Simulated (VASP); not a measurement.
# MgI2 (P-3m1) in VASP: notebook

MgI2 is run at these levels: LDA; tasks: single point.

Everything below comes from runs of VASP 6.6.1. Logs are shortened: lines on timing, memory, paths and dates and some standing lists are left out, and cuts for length are marked.

**1. The cell of the first run**

It takes space group P-3m1 (No. 164, trigonal). Conventional cell: a = 4.084 Å, b = 4.084 Å, c = 6.787 Å, α = 90.00°, β = 90.00°, γ = 120.00°. Within 3.8 Å of I (site symmetry 3m) lie 3 Mg at 2.90 Å. Mg (site symmetry -3m) has 6 I at 2.90 Å within 3.8 Å.

**2. Single point, LDA**

Input file INCAR:

```
SYSTEM = MgI2
  ALGO = Normal
  EDIFF = 1E-6
  ENCUT = 520
  GGA = CA
  ISIF = 2
  ISMEAR = -1
  LASPH = .True.
  LCHARG = .False.
  LREAL = .False.
  LWAVE = .False.
  NBANDS = 15
  NELM = 80
  PREC = Accurate
  SIGMA = 0.05
```

Input file KPOINTS:

```
k-points
0
Gamma
  8 8 4
  0 0 0
```

Input file POSCAR:

```
MgI2
1.0
    4.0840471951      0.0000000000      0.0000000000
   -2.0420235975      3.5368886212      0.0000000000
    0.0000000000      0.0000000000      6.7870156286
I Mg
2 1
Direct
    0.6666666667      0.3333333333      0.7500000000
    0.3333333333      0.6666666667      0.2500000000
    0.0000000000      0.0000000000      0.0000000000
```

Potentials or basis: VASP PAW LDA potentials, release 64 (I, Mg).

Run with:

```console
cat potpaw_LDA.64/I/POTCAR potpaw_LDA.64/Mg/POTCAR > POTCAR
mpirun -np 1 vasp_std > vasp.out
```

OUTCAR:

```text
SYSTEM = MgI2
   EDIFF = 1E-6
   ENCUT = 520
   GGA = CA
   ISIF = 2
   ISMEAR = -1
   LASPH = .True.
   LREAL = .False.
   NELM = 80
   PREC = Accurate

 ion  position               nearest neighbor table
   1  0.667  0.333  0.750-   3 2.90   3 2.90   3 2.90
   2  0.333  0.667  0.250-   3 2.90   3 2.90   3 2.90
   3  0.000  0.000  0.000-   1 2.90   2 2.90   2 2.90   1 2.90   1 2.90   2 2.90

  LATTYP: Found a hexagonal cell.
 ALAT       =     4.0840471951
 C/A-ratio  =     1.6618357488

  Lattice vectors:

 A1 = (   4.0840471951,   0.0000000000,   0.0000000000)
 A2 = (  -2.0420235975,   3.5368886212,   0.0000000000)
 A3 = (   0.0000000000,   0.0000000000,   6.7870156286)

Analysis of symmetry for initial positions (statically):
=====================================================================
 Subroutine PRICEL returns:
 Original cell was already a primitive cell.

 Routine SETGRP: Setting up the symmetry group for a
 hexagonal supercell.

 Subroutine GETGRP returns: Found 12 space group operations
 (whereof 12 operations were pure point group operations)
 out of a pool of 24 trial point group operations.

The static configuration has the point symmetry D_3d.

Analysis of symmetry for dynamics (positions and initial velocities):
=====================================================================
 Subroutine PRICEL returns:
 Original cell was already a primitive cell.

 Routine SETGRP: Setting up the symmetry group for a
 hexagonal supercell.

 Subroutine GETGRP returns: Found 12 space group operations
 (whereof 12 operations were pure point group operations)
 out of a pool of 24 trial point group operations.

The dynamic configuration has the point symmetry D_3d.

 Subroutine INISYM returns: Found 12 space group operations
 (whereof 12 operations are pure point group operations),
 and found     1 'primitive' translations

----------------------------------------------------------------------------------------

                                     Primitive cell

  volume of cell :      98.0372

  direct lattice vectors                    reciprocal lattice vectors
     4.084047195  0.000000000  0.000000000     0.244855153  0.141367188  0.000000000
    -2.042023598  3.536888621  0.000000000     0.000000000  0.282734377  0.000000000
     0.000000000  0.000000000  6.787015629     0.000000000  0.000000000  0.147340165

  length of vectors
     4.084047195  4.084047195  6.787015629     0.282734377  0.282734377  0.147340165

  position of ions in fractional coordinates (direct lattice)
     0.666666667  0.333333333  0.750000000
     0.333333333  0.666666667  0.250000000
     0.000000000  0.000000000  0.000000000

  ion indices of the primitive-cell ions
   primitive index   ion index
                 1           1
                 2           2
                 3           3

----------------------------------------------------------------------------------------

 KPOINTS: k-points

Automatic generation of k-mesh.
 Grid dimensions read from file:
 generate k-points for:    8    8    4

 Generating k-lattice:

  Cartesian coordinates                     Fractional coordinates (reciprocal lattice)
     0.030606894  0.017670899  0.000000000     0.125000000 -0.000000000  0.000000000
     0.000000000  0.035341797  0.000000000     0.000000000  0.125000000  0.000000000
     0.000000000  0.000000000  0.036835041     0.000000000  0.000000000  0.250000000

  Length of vectors
     0.035341797  0.035341797  0.036835041

  Shift w.r.t. Gamma in fractional coordinates (k-lattice)
     0.000000000  0.000000000  0.000000000

 Subroutine IBZKPT returns following result:
 ===========================================

 Found     35 irreducible k-points:

 Following reciprocal coordinates:
            Coordinates               Weight
  0.000000  0.000000  0.000000      1.000000
  0.125000  0.000000  0.000000      6.000000
  0.250000  0.000000  0.000000      6.000000
  0.375000  0.000000  0.000000      6.000000
  0.500000  0.000000  0.000000      3.000000
  0.125000  0.125000  0.000000      6.000000
[... 16 lines left out ...]
 -0.125000  0.500000  0.250000     12.000000
  0.250000  0.250000  0.250000     12.000000
 [... further k-points ...]
   k-points           NKPTS =     35   k-points in BZ     NKDIM =     35   number of bands    NBANDS=     15
   number of dos      NEDOS =    301   number of ions     NIONS =      3
   total plane-waves  NPLWV =  45000
   dimension x,y,z NGX =    30 NGY =   30 NGZ =   50
   dimension x,y,z NGXF=    60 NGYF=   60 NGZF=  100
   ions per type =               2   1
   NGX,Y,Z   is equivalent  to a cutoff of  12.21, 12.21, 12.25 a.u.
   NGXF,Y,Z  is equivalent  to a cutoff of  24.42, 24.42, 24.49 a.u.
 SYSTEM =  MgI2
   PREC   = accura    normal or accurate (medium, high low for compatibility)
   ISTART =      0    job   : 0-new  1-cont  2-samecut
   ICHARG =      2    charge: 1-file 2-atom 10-const
   ISPIN  =      1    spin polarized calculation?
   LNONCOLLINEAR =      F non collinear calculations
   LSORBIT =      F    spin-orbit coupling
   LASPH  =      T    aspherical Exc in radial PAW
   ENCUT  =  520.0 eV  38.22 Ry    6.18 a.u.   7.59  7.59 12.62*2*pi/ulx,y,z
   NELM   =     80;   NELMIN=  2; NELMDL= -5     # of ELM steps
   EDIFF  = 0.1E-05   stopping-criterion for ELM
   LREAL  =      F    real-space projection
   EDIFFG = 0.1E-04   stopping-criterion for IOM
   NSW    =      0    number of steps for IOM
   IBRION =     -1    ionic relax: 0-MD 1-quasi-New 2-CG
   NFREE  =      0    steps in history (QN), initial steepest desc. (CG)
   ISIF   =      2    stress and relaxation
   ISYM   =      2    0-nonsym 1-usesym 2-fastsym
   POTIM  = 0.5000    time-step for ionic-motion
   TEBEG  =    0.0;   TEEND  =   0.0 temperature during run
   PSTRESS=    0.0 pullay stress
   NELECT =      16.0000    total number of electrons
   NUPDOWN=      -1.0000    fix difference up-down
   EMIN   =  10.00;   EMAX   =-10.00  energy-range for DOS
   EFERMI =   0.00;   METHOD = LEGACY
   ISMEAR =    -1;   SIGMA  =   0.05  broadening in eV -4-tet -1-fermi 0-gaus
   EFERMI_NEDOS =   21; number of points for ismear=-14 and -15
   IALGO  =     38    algorithm
   IMIX   =      4    mixing-type and parameters
     AMIX     =   0.40;   BMIX     =  1.00
     AMIX_MAG =   1.60;   BMIX_MAG =  1.00
  volume/ion in A,a.u.               =      32.68       220.53
  Fermi-wavevector in a.u.,A,eV,Ry     =   0.894646  1.690636 10.889984  0.800391
  Thomas-Fermi vector in A             =   2.016877
   LORBIT       =      0    0 simple, 1 ext, 2 COOP (PROOUT), +10 PAW based schemes
   GGA     = CA    functional components
   LHFCALC =     F    Hartree Fock is set to
   AEXX    =    0.0000 exact exchange contribution
   IVDW    =     0    specifies the selected vdW correction
   LEPSILON=     F    determine dielectric tensor
   LRPA    =     F    only Hartree local field effects (RPA)
 non-spin polarized calculation
  energy-cutoff  :      520.00
  volume of cell :       98.04
 maximum number of plane-waves:      2667
   NGX = 15   NGY = 15   NGZ = 25

 number of electron      15.9999999 magnetization

 Free energy of the ion-electron system (eV)
  ---------------------------------------------------
  ext. energy  EPLUGINS =         0.00000000
  ---------------------------------------------------
  free energy    TOTEN  =        -9.08629347 eV

  energy without entropy =       -9.08629347  energy(sigma->0) =       -9.08629347

 E-fermi :   3.6275     XC(G=0):  -8.7586

 val. band max:        2.5896847814   @ k =   0.0000   0.0000   0.0000
 cond. band min:       5.9450595907   @ k =   0.5000   0.0000   0.2500
 fundamental gap:      3.3553748093
 Fermi energy:         3.6274843318

 k-point     1 :       0.0000    0.0000    0.0000
  band No.  band energies     occupation
      1      -9.6880      2.00000
      2      -8.9314      2.00000
      3      -1.2614      2.00000
      4       2.1897      2.00000
      5       2.1897      2.00000
      6       2.5724      2.00000
      7       2.5897      2.00000
      8       2.5897      2.00000
      9       6.1401      0.00000
     10       7.2861      0.00000
     11       9.3212      0.00000
     12       9.3212      0.00000
     13       9.8812      0.00000
     14      10.7693      0.00000
     15      10.7693      0.00000

 k-point     2 :       0.1250    0.0000    0.0000
  band No.  band energies     occupation
      1      -9.5988      2.00000
      2      -8.8822      2.00000
      3      -1.1321      2.00000
      4       1.5049      2.00000
      5       1.9621      2.00000
      6       1.9793      2.00000
      7       2.5138      2.00000
      8       2.5578      2.00000
      9       6.8082      0.00000
     10       7.8662      0.00000
     11       8.6693      0.00000
     12       9.5497      0.00000
     13       9.9714      0.00000
     14      10.4680      0.00000
     15      11.0076      0.00000

 k-point     3 :       0.2500    0.0000    0.0000
  band No.  band energies     occupation
      1      -9.3595      2.00000
      2      -8.7671      2.00000
      3      -0.8009      2.00000
      4       0.2990      2.00000
      5       0.9271      2.00000
      6       1.5997      2.00000
      7       2.2958      2.00000
      8       2.4006      2.00000
      9       7.0236      0.00000
     10       7.8816      0.00000
     11       8.7184      0.00000
     12       9.6467      0.00000
     13       9.6869      0.00000
     14      10.5909      0.00000
     15      11.4440      0.00000
[... 343 lines left out ...]
 k-point    23 :      -0.1250    0.5000    0.2500
  band No.  band energies     occupation
      1      -8.8783      2.00000
      2      -8.6892      2.00000
      3      -1.1358      2.00000
      4      -0.4157      2.00000
      5       0.5834      2.00000
      6       1.1834      2.00000
      7       1.4212      2.00000
      8       1.9613      2.00000
      9       6.3247      0.00000
     10       8.0713      0.00000
     11       8.8068      0.00000
     12       8.9865      0.00000
     13       9.6115      0.00000
     14      11.5687      0.00000
     15      12.2575      0.00000

 k-point    24 :       0.2500    0.2500    0.2500
  band No.  band energies     occupation
      1      -8.8864      2.00000
      2      -8.6840      2.00000
      3      -0.8390      2.00000
      4      -0.3515      2.00000
      5       0.3787      2.00000
      6       0.8458      2.00000
      7       1.2647      2.00000
      8       1.9791      2.00000
      9       6.8188      0.00000
     10       8.2275      0.00000
     11       9.2194      0.00000
     12       9.6278      0.00000
     13      10.1876      0.00000
     14      10.3365      0.00000
     15      11.4712      0.00000

 [... further k-points ...]
[... 5 lines left out ...]
  --------------------------------------------------------------------------------------
  -------------------------------------------------------------------------------------
  Total       -0.4641198     -0.4641198     -0.8245709     -0.0000000      0.0000000     -0.0000000
  in kB       -7.5848968     -7.5848968    -13.4755838     -0.0000000      0.0000000     -0.0000000
  external PRESSURE =      -9.5484591 kB  Pullay stress =       0.0000000 kB

 VOLUME and BASIS-vectors are now :
 -----------------------------------------------------------------------------
  energy-cutoff  :      520.00
  volume of cell :       98.04
      direct lattice vectors                 reciprocal lattice vectors
     4.084047195  0.000000000  0.000000000     0.244855153  0.141367188  0.000000000
    -2.042023598  3.536888621  0.000000000     0.000000000  0.282734377  0.000000000
     0.000000000  0.000000000  6.787015629     0.000000000  0.000000000  0.147340165

 POSITION                                       TOTAL-FORCE (eV/Angst)
 -----------------------------------------------------------------------------------
      2.04202      1.17896      5.09026        -0.000000     -0.000000      0.214900
     -0.00000      2.35793      1.69675         0.000000      0.000000     -0.214900
      0.00000      0.00000      0.00000        -0.000000      0.000000      0.000000
 -----------------------------------------------------------------------------------
    total drift:                               -0.000000      0.000000     -0.000000

  FREE ENERGIE OF THE ION-ELECTRON SYSTEM (eV)
  ---------------------------------------------------
  free  energy   TOTEN  =        -9.0862934722 eV

  energy  without entropy=       -9.0862934721  energy(sigma->0) =       -9.08629347
```

Wall time 40 s (1 thread of Intel Xeon Platinum 8259CL at 2.50GHz (Skylake/Cascade Lake), shared host); peak memory 0.2 GiB.

What came out:

```
Free energy            : -9.0863 eV
Pressure               : -1.0 GPa
Largest force          : 0.215 eV/Å
Band gap on the k mesh : 3.36 eV (least direct gap 3.55 eV)
```

Forces on the atoms (eV/Å):
```
I    0.000  0.000  0.215
I    0.000  0.000 -0.215
Mg   0.000  0.000  0.000
```

Levels at points of the mesh, in eV from the valence-band top:
| k point | band 4 | band 5 | band 6 | band 7 | band 8 | band 9 | band 10 | band 11 | band 12 | band 13 |
| --- | --- | --- | --- | --- | --- | --- | --- | --- | --- | --- |
| (0.00, 0.00, 0.00) | -0.40 | -0.40 | -0.02 | 0.00 | 0.00 | 3.55 | 4.70 | 6.73 | 6.73 | 7.29 |
| (0.50, 0.00, 0.00) | -2.97 | -2.11 | -1.40 | -1.07 | -0.45 | 3.53 | 5.14 | 5.19 | 6.79 | 7.80 |
| (0.00, 0.00, 0.50) | -1.77 | -0.27 | -0.27 | -0.14 | -0.14 | 4.68 | 4.79 | 6.52 | 6.52 | 7.70 |
| (0.50, 0.00, 0.50) | -3.45 | -1.20 | -1.17 | -0.92 | -0.76 | 3.37 | 4.89 | 5.45 | 5.80 | 7.68 |

Caveat: spin-orbit coupling is left out, which moves the levels of the heavy elements.

**3. Single point, LDA**

This run uses another cell than the first one, of 33.36 Å³/atom.

Input file INCAR:

```
SYSTEM = MgI2
  PREC = Accurate
  ENCUT = 520
  EDIFF = 1E-6
  ISMEAR = -1
  SIGMA = 0.05
  LREAL = .FALSE.
  LASPH = .TRUE.
  NELM = 60
  ALGO = Normal
  ISIF = 2
  LWAVE = .FALSE.
  LCHARG = .TRUE.
  LELF = .TRUE.
  LVHAR = .TRUE.
  NBANDS = 15
```

Input file KPOINTS:

```
regular mesh
0
G
  8 8 4
  0 0 0
```

Input file POSCAR:

```
MgI2
1.0
    4.1122139279      0.0000000000      0.0000000000
   -2.0561069639      3.5612817274      0.0000000000
    0.0000000000      0.0000000000      6.8338241120
I Mg
2 1
Direct
    0.6666666667      0.3333333333      0.7500000000
    0.3333333333      0.6666666667      0.2500000000
    0.0000000000      0.0000000000      0.0000000000
```

Potentials or basis: VASP PAW LDA potentials, release 64 (I, Mg).

Run with:

```console
cat potpaw_LDA.64/I/POTCAR potpaw_LDA.64/Mg/POTCAR > POTCAR
mpirun -np 1 vasp_std > vasp.out
```

Wall time 38 s (1 thread of Intel Xeon Platinum 8259CL at 2.50GHz (Skylake/Cascade Lake), shared host); peak memory 0.21 GiB.

It converged, with:

- Free energy: -9.0703 eV
- Pressure: -1.6 GPa
- Largest force: 0.304 eV/Å
- Band gap on the k mesh: 3.34 eV (least direct gap 3.46 eV)

Forces in eV/Å, atoms in the order of the input:
```
I    0.000  0.000  0.304
I    0.000  0.000 -0.304
Mg   0.000  0.000  0.000
```

Stress tensor (GPa, compression positive):
```
-1.38  0.00  0.00
 0.00 -1.38  0.00
 0.00  0.00 -1.95
```

Levels at points of the mesh, in eV from the valence-band top:
```
           k point  band 4  band 5  band 6  band 7  band 8  band 9  band 10  band 11  band 12  band 13
(0.00, 0.00, 0.00)   -0.38   -0.38   -0.02    0.00    0.00    3.46     4.69     6.71     6.71     7.31
(0.50, 0.00, 0.00)   -2.87   -2.03   -1.35   -1.02   -0.43    3.52     5.13     5.22     6.77     7.73
(0.00, 0.00, 0.50)   -1.70   -0.25   -0.25   -0.13   -0.13    4.59     4.77     6.50     6.50     7.65
(0.50, 0.00, 0.50)   -3.34   -1.16   -1.13   -0.88   -0.73    3.34     4.91     5.50     5.82     7.62
```

Caveat: spin-orbit coupling is left out, which moves the levels of the heavy elements. A k mesh can miss the band edges.

(Continued in part 2 of 2.)
